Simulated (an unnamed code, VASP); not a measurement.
# Two plane-wave programs on WSe2

File INCAR:

```
SYSTEM = WSe2
PREC = Accurate
ENCUT = 500
EDIFF = 1E-6
ISMEAR = -1
SIGMA = 0.0101
LREAL = .False.
LASPH = .True.
NELM = 120
ALGO = Normal
ISIF = 2
LWAVE = .False.
LCHARG = .True.
GGA = PE
LELF = .True.
LVHAR = .True.
NBANDS = 35
GGA_COMPAT = .False.
```

Contents of KPOINTS:

```
Automatic mesh
0
Gamma
  9 9 2
  0 0 0
```

Contents of POSCAR:

```
WSe2
1.0
    3.2990980000      0.0000000000      0.0000000000
   -1.6495490000      2.8571080000      0.0000000000
    0.0000000000      0.0000000000     13.0275180000
W Se
2 4
Direct
    0.3333300000      0.6666700000      0.2500000000
    0.6666600000      0.3333300000      0.7500000000
    0.3333300000      0.6666700000      0.6211000000
    0.6666600000      0.3333300000      0.1211000000
    0.3333300000      0.6666700000      0.8789000000
    0.6666700000      0.3333400000      0.3789000000
```

Input for the unnamed code:

```yaml
crystal:
  lattice:
    - [3.299098, 0.0, 0.0]
    - [-1.649549, 2.857108, 0.0]
    - [0.0, 0.0, 13.027518]
  atoms:
    - { symbol: W, position: [0.33333, 0.66667, 0.25] }
    - { symbol: W, position: [0.66666, 0.33333, 0.75] }
    - { symbol: Se, position: [0.33333, 0.66667, 0.6211] }
    - { symbol: Se, position: [0.66666, 0.33333, 0.1211] }
    - { symbol: Se, position: [0.33333, 0.66667, 0.8789] }
    - { symbol: Se, position: [0.66667, 0.33334, 0.3789] }
  symmetry: { tolerance: 0.0003 }
kpoints:
  mp_grid: { grid: [9, 9, 2], shift: [0, 0, 0] }
  band_path:
    path:
      - [0.0, 0.0, 0.0]
      - [0.5, 0.0, 0.0]
      - [0.33333333, 0.33333333, 0.0]
      - [0.0, 0.0, 0.0]
      - [0.0, 0.0, 0.5]
      - [0.5, 0.0, 0.5]
      - [0.33333333, 0.33333333, 0.5]
      - [0.0, 0.0, 0.5]
      - [0.5, 0.0, 0.5]
      - [0.5, 0.0, 0.0]
      - [0.33333333, 0.33333333, 0.5]
    npoints: 6
magnetization:
  spin_polarized: false
scf:
  occupations: { method: fermi_dirac, width: 0.0101 }
  lower_state_search: "off"
  max_iter: 200
hamiltonian:
  pseudopotentials: { kind: paw }
  xc: pbe
basis:
  ecutwfc: 420
  fft_grid_basis: typed
output:
  forces: true
  stress: true
  eigenvalues: true
  bader: true
  populations: true
  elf: true
  write_potential: true
  volumetric_format: npy
  dos:
    e_range: [-12, 8]
    de: 0.05
    projected: { site_lists: { Se: [Se], W: [W] } }
checkpoint:
  read: saved_state
```

Alike in both runs: task single point; functional PBE; k mesh 9 × 9 × 2; occupations fermi-dirac, width 0.0101 eV; no spin polarisation.

|  | VASP | unnamed code |
| --- | --- | --- |
| version | VASP 6.6.1 | unnamed code |
| potentials or method | VASP PAW PBE potentials, release 64 (W_sv, Se) | PAW plane waves |
| plane-wave cutoff (eV) | 500 | 420 |
| valence electrons in the cell | 52 | 92 |

|  | VASP | unnamed code | unnamed code less VASP |
| --- | --- | --- | --- |
| gap on the k mesh at the Fermi level (eV) | 1.08 | 1.08 | +0.005 |
| pressure (GPa) | 2.7 | 2.4 | -0.30 |
| traceless stress, the component that is largest in VASP (GPa) | 0.48 | 0.40 | -0.080 |
| rms of the force components (eV/Å) | 0.027 | 0.005 | -0.0219 |

Atom by atom the forces differ by 0.022 eV/Å (rms over components). VASP's potentials hold 52 valence electrons a cell and the unnamed code's 92, so a difference there can come from the potentials and not from the codes. The unnamed code's warnings: structure snapped to symmetry.

Spin-orbit coupling is off throughout.
